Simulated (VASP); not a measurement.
# Cs2RbScF6 (R-3m) in VASP: single point with LDA

Aim: the single point of Cs2RbScF6 with LDA.

All numbers are computed with VASP 6.6.1; they aren't measurements. Logs are shortened: lines on timing, memory, paths and dates and some standing lists are left out, and cuts for length are marked.

### Step 1. The cell of the first run

The typed cell holds 10 atoms: a = 6.445 Å, b = 6.445 Å, c = 6.445 Å, α = 60.00°, β = 60.00°, γ = 60.00°.

### Step 2. Single point, LDA

The input, INCAR:

```
PREC = Accurate
ENCUT = 600
EDIFF = 1E-6
ISMEAR = -1
SIGMA = 0.1
LREAL = False
LASPH = True
NELM = 120
ALGO = Normal
ISIF = 2
LWAVE = False
LCHARG = False
NBANDS = 51
GGA_COMPAT = False
```

The input, KPOINTS:

```
Automatic mesh
0
Gamma
  2 2 2
  0.5 0.5 0.5
```

The input, POSCAR:

```
Cs2RbScF6
1.0
    0.0000000000      4.5575794514      4.5575794514
    4.5575794514      0.0000000000      4.5575794514
    4.5575794514      4.5575794514      0.0000000000
Cs Rb Sc F
2 1 1 6
Direct
    0.7502535656      0.7502535656      0.7502535656
    0.2497464344      0.2497464344      0.2497464344
    0.5000000000      0.5000000000      0.5000000000
    0.0000000000      0.0000000000      0.0000000000
    0.7821612293      0.2179691687      0.2179691687
    0.2179691687      0.2179691687      0.7821612293
    0.2178387707      0.7820308313      0.7820308313
    0.2179691687      0.7821612293      0.2179691687
    0.7820308313      0.2178387707      0.7820308313
    0.7820308313      0.7820308313      0.2178387707
```

Potentials or basis: VASP PAW LDA potentials, release 64 (Cs_sv, Rb_sv, Sc_sv, F).

Command:

```
$ cat potpaw_LDA.64/Cs_sv/POTCAR potpaw_LDA.64/Rb_sv/POTCAR potpaw_LDA.64/Sc_sv/POTCAR potpaw_LDA.64/F/POTCAR > POTCAR
$ mpirun -np 1 vasp_std > vasp.out
```

OUTCAR:

```text
PREC = Accurate
   ENCUT = 600
   EDIFF = 1E-6
   ISMEAR = -1
   LREAL = False
   LASPH = True
   NELM = 120
   ISIF = 2

 ion  position               nearest neighbor table
   1  0.750  0.750  0.750-   3 3.95   3 3.95   3 3.95   3 3.95
   2  0.250  0.250  0.250-   3 3.95   3 3.95   3 3.95   3 3.95
   3  0.500  0.500  0.500-   5 2.57   6 2.57   7 2.57   8 2.57   9 2.57  10 2.57   2 3.95   2 3.95
                             2 3.95   1 3.95   1 3.95   1 3.95   2 3.95   1 3.95   4 4.56   4 4.56
   4  0.000  0.000  0.000-   5 1.99   6 1.99   7 1.99   8 1.99   9 1.99  10 1.99   3 4.56   3 4.56
                             3 4.56   3 4.56   3 4.56   3 4.56
   5  0.782  0.218  0.218-   4 1.99   3 2.57
   6  0.218  0.218  0.782-   4 1.99   3 2.57
   7  0.218  0.782  0.782-   4 1.99   3 2.57
   8  0.218  0.782  0.218-   4 1.99   3 2.57
   9  0.782  0.218  0.782-   4 1.99   3 2.57
  10  0.782  0.782  0.218-   4 1.99   3 2.57

  LATTYP: Found a face centered cubic cell.
 ALAT       =     9.1151589028

  Lattice vectors:

 A1 = (   0.0000000000,   4.5575794514,   4.5575794514)
 A2 = (   4.5575794514,   0.0000000000,   4.5575794514)
 A3 = (   4.5575794514,   4.5575794514,   0.0000000000)

Analysis of symmetry for initial positions (statically):
=====================================================================
 Subroutine PRICEL returns:
 Original cell was already a primitive cell.

 Routine SETGRP: Setting up the symmetry group for a
 face centered cubic supercell.

 Subroutine GETGRP returns: Found 12 space group operations
 (whereof 12 operations were pure point group operations)
 out of a pool of 48 trial point group operations.

The static configuration has the point symmetry D_3d.

Analysis of symmetry for dynamics (positions and initial velocities):
=====================================================================
 Subroutine PRICEL returns:
 Original cell was already a primitive cell.

 Routine SETGRP: Setting up the symmetry group for a
 face centered cubic supercell.

 Subroutine GETGRP returns: Found 12 space group operations
 (whereof 12 operations were pure point group operations)
 out of a pool of 48 trial point group operations.

The dynamic configuration has the point symmetry D_3d.

 Subroutine INISYM returns: Found 12 space group operations
 (whereof 12 operations are pure point group operations),
 and found     1 'primitive' translations

----------------------------------------------------------------------------------------

                                     Primitive cell

  volume of cell :     189.3358

  direct lattice vectors                    reciprocal lattice vectors
     0.000000000  4.557579451  4.557579451    -0.109707358  0.109707358  0.109707358
     4.557579451  0.000000000  4.557579451     0.109707358 -0.109707358  0.109707358
     4.557579451  4.557579451  0.000000000     0.109707358  0.109707358 -0.109707358

  length of vectors
     6.445390672  6.445390672  6.445390672     0.190018718  0.190018718  0.190018718

  position of ions in fractional coordinates (direct lattice)
     0.750253566  0.750253566  0.750253566
     0.249746434  0.249746434  0.249746434
     0.500000000  0.500000000  0.500000000
     0.000000000  0.000000000  0.000000000
     0.782161229  0.217969169  0.217969169
     0.217969169  0.217969169  0.782161229
     0.217838771  0.782030831  0.782030831
     0.217969169  0.782161229  0.217969169
     0.782030831  0.217838771  0.782030831
     0.782030831  0.782030831  0.217838771

  ion indices of the primitive-cell ions
   primitive index   ion index
                 1           1
                 2           2
                 3           3
                 4           4
                 5           5
                 6           6
                 7           7
                 8           8
                 9           9
                10          10

----------------------------------------------------------------------------------------

 KPOINTS: Automatic mesh

Automatic generation of k-mesh.
 Grid dimensions read from file:
 generate k-points for:    2    2    2

 Generating k-lattice:

  Cartesian coordinates                     Fractional coordinates (reciprocal lattice)
    -0.054853679  0.054853679  0.054853679     0.500000000  0.000000000  0.000000000
     0.054853679 -0.054853679  0.054853679     0.000000000  0.500000000  0.000000000
     0.054853679  0.054853679 -0.054853679     0.000000000  0.000000000  0.500000000

  Length of vectors
     0.095009359  0.095009359  0.095009359

  Shift w.r.t. Gamma in fractional coordinates (k-lattice)
     0.500000000  0.500000000  0.500000000

 Subroutine IBZKPT returns following result:
 ===========================================

 Found      5 irreducible k-points:

 Following reciprocal coordinates:
            Coordinates               Weight
  0.250000  0.250000  0.250000      2.000000
  0.250000  0.000000  0.000000      6.000000
 -0.250000  0.250000  0.250000      6.000000
  0.250000  0.000000  0.500000     12.000000
 -0.250000  0.500000  0.500000      6.000000
   k-points           NKPTS =      5   k-points in BZ     NKDIM =      5   number of bands    NBANDS=     51
   number of dos      NEDOS =    301   number of ions     NIONS =     10
   total plane-waves  NPLWV = 157464
   dimension x,y,z NGX =    54 NGY =   54 NGZ =   54
   dimension x,y,z NGXF=   108 NGYF=  108 NGZF=  108
   ions per type =               2   1   1   6
   NGX,Y,Z   is equivalent  to a cutoff of  13.93, 13.93, 13.93 a.u.
   NGXF,Y,Z  is equivalent  to a cutoff of  27.86, 27.86, 27.86 a.u.
 SYSTEM =  unknown system
   PREC   = accura    normal or accurate (medium, high low for compatibility)
   ISTART =      0    job   : 0-new  1-cont  2-samecut
   ICHARG =      2    charge: 1-file 2-atom 10-const
   ISPIN  =      1    spin polarized calculation?
   LNONCOLLINEAR =      F non collinear calculations
   LSORBIT =      F    spin-orbit coupling
   LASPH  =      T    aspherical Exc in radial PAW
   ENCUT  =  600.0 eV  44.10 Ry    6.64 a.u.  12.87 12.87 12.87*2*pi/ulx,y,z
   NELM   =    120;   NELMIN=  2; NELMDL= -5     # of ELM steps
   EDIFF  = 0.1E-05   stopping-criterion for ELM
   LREAL  =      F    real-space projection
   EDIFFG = 0.1E-04   stopping-criterion for IOM
   NSW    =      0    number of steps for IOM
   IBRION =     -1    ionic relax: 0-MD 1-quasi-New 2-CG
   NFREE  =      0    steps in history (QN), initial steepest desc. (CG)
   ISIF   =      2    stress and relaxation
   ISYM   =      2    0-nonsym 1-usesym 2-fastsym
   POTIM  = 0.5000    time-step for ionic-motion
   TEBEG  =    0.0;   TEEND  =   0.0 temperature during run
   PSTRESS=    0.0 pullay stress
   NELECT =      80.0000    total number of electrons
   NUPDOWN=      -1.0000    fix difference up-down
   EMIN   =  10.00;   EMAX   =-10.00  energy-range for DOS
   EFERMI =   0.00;   METHOD = LEGACY
   ISMEAR =    -1;   SIGMA  =   0.10  broadening in eV -4-tet -1-fermi 0-gaus
   EFERMI_NEDOS =   21; number of points for ismear=-14 and -15
   IALGO  =     38    algorithm
   IMIX   =      4    mixing-type and parameters
     AMIX     =   0.40;   BMIX     =  1.00
     AMIX_MAG =   1.60;   BMIX_MAG =  1.00
  volume/ion in A,a.u.               =      18.93       127.77
  Fermi-wavevector in a.u.,A,eV,Ry     =   1.228459  2.321450 20.532700  1.509111
  Thomas-Fermi vector in A             =   2.363383
   LORBIT       =      0    0 simple, 1 ext, 2 COOP (PROOUT), +10 PAW based schemes
   GGA     = CA    functional components
   LHFCALC =     F    Hartree Fock is set to
   AEXX    =    0.0000 exact exchange contribution
   IVDW    =     0    specifies the selected vdW correction
   LEPSILON=     F    determine dielectric tensor
   LRPA    =     F    only Hartree local field effects (RPA)
 non-spin polarized calculation
  energy-cutoff  :      600.00
  volume of cell :      189.34
 maximum number of plane-waves:      6325
 NGX is ok and might be reduce to    54

 number of electron      80.0000029 magnetization

 Free energy of the ion-electron system (eV)
  ---------------------------------------------------
  ext. energy  EPLUGINS =         0.00000000
  ---------------------------------------------------
  free energy    TOTEN  =       -57.35232165 eV

  energy without entropy =      -57.35232165  energy(sigma->0) =      -57.35232165

 E-fermi :   0.2260     XC(G=0):  -9.5827

 val. band max:       -2.2738016307   @ k =   0.2500   0.0000   0.5000
 cond. band min:       5.2368640233   @ k =   0.2500   0.0000   0.0000
 fundamental gap:      7.5106656540
 Fermi energy:         0.2259962682

 k-point     1 :       0.2500    0.2500    0.2500
  band No.  band energies     occupation
      1     -46.7615      2.00000
      2     -26.1681      2.00000
      3     -26.1652      2.00000
      4     -26.1652      2.00000
      5     -23.7980      2.00000
      6     -21.2827      2.00000
[... 43 lines left out ...]
     50       7.8863      0.00000
     51       7.9174      0.00000

 k-point     2 :       0.2500    0.0000    0.0000
  band No.  band energies     occupation
      1     -46.7615      2.00000
      2     -26.1674      2.00000
      3     -26.1658      2.00000
      4     -26.1652      2.00000
      5     -23.7980      2.00000
      6     -21.2831      2.00000
[... 43 lines left out ...]
     50       7.8800      0.00000
     51       7.9102      0.00000

 k-point     3 :      -0.2500    0.2500    0.2500
  band No.  band energies     occupation
      1     -46.7615      2.00000
      2     -26.1676      2.00000
      3     -26.1662      2.00000
      4     -26.1653      2.00000
      5     -23.7946      2.00000
      6     -21.2823      2.00000
[... 43 lines left out ...]
     50       7.6382      0.00000
     51       7.7916      0.00000

 k-point     4 :       0.2500    0.0000    0.5000
  band No.  band energies     occupation
      1     -46.7615      2.00000
      2     -26.1677      2.00000
      3     -26.1660      2.00000
      4     -26.1655      2.00000
      5     -23.7946      2.00000
      6     -21.2823      2.00000
[... 43 lines left out ...]
     50       7.6389      0.00000
     51       7.7914      0.00000

 k-point     5 :      -0.2500    0.5000    0.5000
  band No.  band energies     occupation
      1     -46.7615      2.00000
      2     -26.1683      2.00000
      3     -26.1655      2.00000
      4     -26.1653      2.00000
      5     -23.7946      2.00000
      6     -21.2819      2.00000
[... 43 lines left out ...]
     50       7.6389      0.00000
     51       7.7898      0.00000

------------------------ aborting loop because EDIFF is reached ----------------------------------------

  FORCE on cell =-STRESS in cart. coord.  units (eV):
  Direction    XX          YY          ZZ          XY          YZ          ZX
  --------------------------------------------------------------------------------------
  -------------------------------------------------------------------------------------
  Total        0.3187399      0.3187399      0.3187399     -0.0049551     -0.0049551     -0.0049551
  in kB        2.6972069      2.6972069      2.6972069     -0.0419304     -0.0419304     -0.0419304
  external PRESSURE =       2.6972069 kB  Pullay stress =       0.0000000 kB

 VOLUME and BASIS-vectors are now :
 -----------------------------------------------------------------------------
  energy-cutoff  :      600.00
  volume of cell :      189.34
      direct lattice vectors                 reciprocal lattice vectors
     0.000000000  4.557579451  4.557579451    -0.109707358  0.109707358  0.109707358
     4.557579451  0.000000000  4.557579451     0.109707358 -0.109707358  0.109707358
     4.557579451  4.557579451  0.000000000     0.109707358  0.109707358 -0.109707358

 POSITION                                       TOTAL-FORCE (eV/Angst)
 -----------------------------------------------------------------------------------
      6.83868      6.83868      6.83868        -0.002668     -0.002668     -0.002668
      2.27648      2.27648      2.27648         0.002668      0.002668      0.002668
      4.55758      4.55758      4.55758         0.000000     -0.000000      0.000000
      0.00000      0.00000      0.00000         0.000000     -0.000000      0.000000
      1.98682      4.55817      4.55817         0.095415     -0.000573     -0.000573
      4.55817      4.55817      1.98682        -0.000573     -0.000573      0.095415
      7.12834      4.55699      4.55699        -0.095415      0.000573      0.000573
      4.55817      1.98682      4.55817        -0.000573      0.095415     -0.000573
      4.55699      7.12834      4.55699         0.000573     -0.095415      0.000573
      4.55699      4.55699      7.12834         0.000573      0.000573     -0.095415
 -----------------------------------------------------------------------------------
    total drift:                               -0.000000     -0.000000      0.000000

  FREE ENERGIE OF THE ION-ELECTRON SYSTEM (eV)
  ---------------------------------------------------
  free  energy   TOTEN  =       -57.3523216533 eV

  energy  without entropy=      -57.3523216531  energy(sigma->0) =      -57.35232165
```

Run time: 1.7 min. Hardware: 1 thread of Intel Xeon 8481C, shared host; peak memory 0.34 GiB.

What came out:

```yaml
Free_energy: -57.3523 eV
Pressure: 0.3 GPa
Largest_force: 0.095 eV/Å
Band_gap_on_the_k_mesh: 7.51 eV (least direct gap 7.53 eV)
```

Forces in eV/Å, atoms in the order of the input:
```
Cs  -0.003 -0.003 -0.003
Cs   0.003  0.003  0.003
Rb   0.000  0.000  0.000
Sc   0.000  0.000  0.000
F    0.095 -0.001 -0.001
F   -0.001 -0.001  0.095
F   -0.095  0.001  0.001
F   -0.001  0.095 -0.001
F    0.001 -0.095  0.001
F    0.001  0.001 -0.095
```

Caveat: the k points lie up to 0.60 Å⁻¹ apart; spin-orbit coupling is left out, which moves the levels of the heavy elements; a shifted mesh leaves out Γ, where band edges can lie. A k mesh can miss the band edges.
